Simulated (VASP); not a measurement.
Write the native input for VASP 6.6.1 that does the following.

```yaml
Task: single point
Functional: PBE
Potentials_or_basis: VASP PAW PBE potentials, release 64 (Er_3, Se), 4f in core
Cutoff: 500 eV
k_mesh: 14 × 14 × 6
Occupations: gaussian, width 0.1 eV
Spin: no spin polarisation
Dipole_correction: no
Further_INCAR_settings: ALGO = Normal; EDIFF = 1e-06; NBANDS = 24
```

The structure of Er3Se lies in POSCAR:

```
Er3Se
1.0
    3.5549159240      0.0000000000      0.0000000000
    0.0000000000      3.5549159240      0.0000000000
    0.0000000000      0.0000000000      8.3834343818
Er Se
3 1
Direct
    0.5000000000      0.5000000000      0.7891404784
    0.0000000000      0.0000000000      0.5000000000
    0.5000000000      0.5000000000      0.2108595216
    0.0000000000      0.0000000000      0.0000000000
```

The cell was generated, and may not be a known phase.

The input as run:

INCAR

```
PREC = Accurate
ENCUT = 500
EDIFF = 1E-6
ISMEAR = 0
SIGMA = 0.1
LREAL = False
LASPH = True
NELM = 200
ALGO = Normal
ISIF = 2
LWAVE = False
LCHARG = False
GGA = PE
NBANDS = 24
GGA_COMPAT = False
LMAXMIX = 6
```

KPOINTS

```
regular mesh
0
Gamma
  14 14 6
```

Potentials or basis: VASP PAW PBE potentials, release 64 (Er_3, Se), 4f in core.

Run with:

```sh
$ cat potpaw_PBE.64/Er_3/POTCAR potpaw_PBE.64/Se/POTCAR > POTCAR
$ mpirun -np 1 vasp_std > vasp.out
```

Results of the run:

| Item | Value |
| --- | --- |
| Pressure | 0.6 GPa |
| Largest force | 0.011 eV/Å |
| Band gap on the k mesh | zero (an odd number of electrons rules out a gap without spin polarisation) |

Caveat: spin-orbit coupling is left out, which moves the levels of the heavy elements; the 4f electrons are frozen in the core, so they carry no moment and show no levels; the run has no spin polarisation.

Wall time 7 min on 1 thread of AMD EPYC 7R43 64-Core Processor (Zen 3), with other jobs on the host, peak memory 0.4 GiB.
